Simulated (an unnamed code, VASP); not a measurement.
# TaSi3: VASP beside the unnamed code

```
Ta Si
1.0
     0.00000    3.12832    3.12832
     3.12832    0.00000    3.12832
     3.12832    3.12832    0.00000
Ta Si
1 3
Cartesian
  0.0000 0.0000 0.0000
  3.1283 3.1283 3.1283
  1.5642 1.5642 1.5642
  4.6925 4.6925 4.6925
```

Alike in both runs: functional PBE; k mesh 6 × 6 × 6; occupations gaussian, width 0.1 eV; no spin polarisation.

The unnamed code relaxed the structure, and its values are those at the end. VASP's run is a single point on that final structure, the one shown.

|  | VASP | unnamed code |
| --- | --- | --- |
| version | VASP 6.6.1 | unnamed code |
| potentials or method | VASP PAW PBE potentials, release 64 (Ta_pv, Si), cutoff 500 eV | scalar-relativistic, plane waves, PAW |
| valence electrons in the cell | 23 | 25 |

```csv
,VASP,unnamed code,unnamed code less VASP
gap on the k mesh at the Fermi level (eV),none,none,-
pressure (GPa),0.0,0.0,-0.01
```

A gap of «none» marks a metal or a gap that the smearing closes. VASP's potentials hold 23 valence electrons a cell and the unnamed code's 25, so a difference there can come from the potentials and not from the codes.

Spin-orbit coupling is off throughout.

Run times:

|  | VASP | unnamed code |
| --- | --- | --- |
| wall time | not given | 5.2 s |
| run on | 1 core | 1 thread |
| processor | Intel Xeon 8259CL | Arm Neoverse V1 |
| launch command | `mpirun -np 1 vasp_std > vasp.out` | `dft run input.yaml --threads 1 --pin off --max-ram 2560MiB --backend cpu --events-out ev --progress --plain --runs-dir out` |

Each time is that of a single run on a shared host, so it is rough. The unnamed code's time covers its whole relaxation, of 4 steps. The unnamed code was a development build. These times show the scale of the cost.
